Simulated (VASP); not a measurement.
A run of VASP 6.6.1 is set up as follows.

INCAR

```
ALGO     = Normal         # electronic algorithm
EDIFF    = 1E-8           # SCF threshold, eV
ENCUT    = 520            # plane-wave cutoff, eV
GGA      = PS             # functional
IBRION   = 8              # ionic algorithm
ISIF     = 2              # what is computed and relaxed
ISMEAR   = 0              # smearing method
LASPH    = True           # aspherical terms in the spheres
LCHARG   = True           # write CHGCAR
LREAL    = False          # projectors in reciprocal space
LWAVE    = False          # write WAVECAR
NBANDS   = 16             # bands
NELM     = 100            # most SCF steps
NSW      = 1              # ionic steps
PREC     = Accurate       # precision mode
SIGMA    = 0.01           # smearing width, eV
```

KPOINTS

```
k-points
0
Gamma
  8 8 4
```

POSCAR

```
SiC
1.0
    3.0961413900      0.0000000000      0.0000000000
   -1.5480706950      2.6813370974      0.0000000000
    0.0000000000      0.0000000000      5.0809593378
Si C
2 2
Direct
    0.3333333333      0.6666666667      0.0045591678
    0.6666666667      0.3333333333      0.5045591678
    0.3333333333      0.6666666667      0.3804408322
    0.6666666667      0.3333333333      0.8804408322
```

Potentials or basis: VASP PAW PBE potentials, release 64 (Si, C).

Command:

```bash
$ cat potpaw_PBE.64/Si/POTCAR potpaw_PBE.64/C/POTCAR > POTCAR
$ mpirun -np 1 vasp_std > vasp.out
```

Predict the highest phonon frequency at Γ, LO-TO splitting left out.

809 cm⁻¹.

Phonon frequencies in cm⁻¹ (negative: imaginary):
```tsv
q point	frequencies
(0.000, 0.000, 0.000)	0 0 0 254 254 580 739 739 745 774 774 809
```

Caveat: the cell stands under pressure or tension, which shifts response properties.

Cost: the PBEsol phonon run behind this took 3.4 min on one MPI rank of Intel Xeon Platinum 8375C (Ice Lake). The host was shared with other jobs, which can slow a run.
